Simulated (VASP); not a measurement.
Write the native input for VASP 6.6.1 that does the following.

* Task: electric field gradients
* Functional: PBE
* Potentials or basis: VASP PAW PBE potentials, release 64 (Cu)
* Cutoff: 520 eV
* k mesh: 16 × 16 × 16
* Occupations: gaussian, width 0.01 eV
* Spin: no spin polarisation
* Dipole correction: no
* Further INCAR settings: ALGO = Normal; EDIFF = 1e-08; NBANDS = 12

The structure of Cu lies in POSCAR:

```
Cu
1.0
   -1.4329328528      1.4329328528      1.4329328528
    1.4329328528     -1.4329328528      1.4329328528
    1.4329328528      1.4329328528     -1.4329328528
Cu
1
Direct
    0.0000000000      0.0000000000      0.0000000000
```

The input as run:

INCAR

```
SYSTEM = Cu
PREC = Accurate ; ENCUT = 520
EDIFF = 1E-8 ; ISMEAR = 0
SIGMA = 0.01 ; LREAL = .False.
LASPH = .True. ; NELM = 80
ALGO = Normal ; ISIF = 2
LWAVE = .False. ; LCHARG = .False.
GGA = PE ; LEFG = .True.
NBANDS = 12
```

KPOINTS

```
regular mesh
0
Gamma
  16 16 16
  0 0 0
```

Potentials or basis: VASP PAW PBE potentials, release 64 (Cu).

Launch:

```sh
$ cat potpaw_PBE.64/Cu/POTCAR > POTCAR
$ mpirun -np 1 vasp_std > vasp.out
```

It gave:

| Quantity | Value |
| --- | --- |
| Pressure | 3.4 GPa |

Caveat: without QUAD_EFG the Cq values of the log hold for a quadrupole moment of 1 mb, not for the nuclei.

Run time: 26 s on 1 thread of Intel(R) Xeon(R) Platinum 8259CL CPU @ 2.50GHz (Skylake/Cascade Lake), with other jobs on the host, peak memory 0.13 GiB.
